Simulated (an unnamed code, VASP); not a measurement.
## Two plane-wave programs on OsRh

```xyz
2
Lattice="3.0757 0.0000 0.0000 0.0000 3.0757 0.0000 0.0000 0.0000 3.0757" Properties=species:S:1:pos:R:3 pbc="T T T"
Os    0.0000    0.0000    0.0000
Rh    1.5379    1.5379    1.5379
```

Alike in both runs: functional PBE; k mesh 18 × 18 × 18; occupations gaussian, width 0.1 eV; no spin polarisation.

The unnamed code relaxed the structure, and its values are those at the end. VASP's run is a single point on that final structure, the one shown.

|  | VASP | unnamed code |
| --- | --- | --- |
| version | VASP 6.6.1 | unnamed code |
| potentials or method | VASP PAW PBE potentials, release 64 (Os, Rh_pv) | scalar-relativistic, plane waves, PAW |
| plane-wave cutoff (eV) | 520 | 420 |
| valence electrons in the cell | 23 | 33 |

|  | VASP | unnamed code | unnamed code less VASP |
| --- | --- | --- | --- |
| gap on the k mesh at the Fermi level (eV) | none | none | - |
| pressure (GPa) | 0.0 | 0.0 | 0.00 |

A gap of «none» marks a metal or a gap that the smearing closes. VASP's potentials hold 23 valence electrons a cell and the unnamed code's 33, so a difference there can come from the potentials and not from the codes.

Spin-orbit coupling is off throughout.

How long it took:

- unnamed code: 8 s of wall time on 1 thread of an Intel Xeon 6975P-C (Granite Rapids), started by `dft run input.yaml --threads 1 --pin off --max-ram 2560MiB --backend cpu --events-out ev --progress --plain --runs-dir out`.

Each time is that of a single run on a host shared with other jobs, which can slow it. The unnamed code's time covers its whole relaxation, of 2 steps. The unnamed code was a development build.
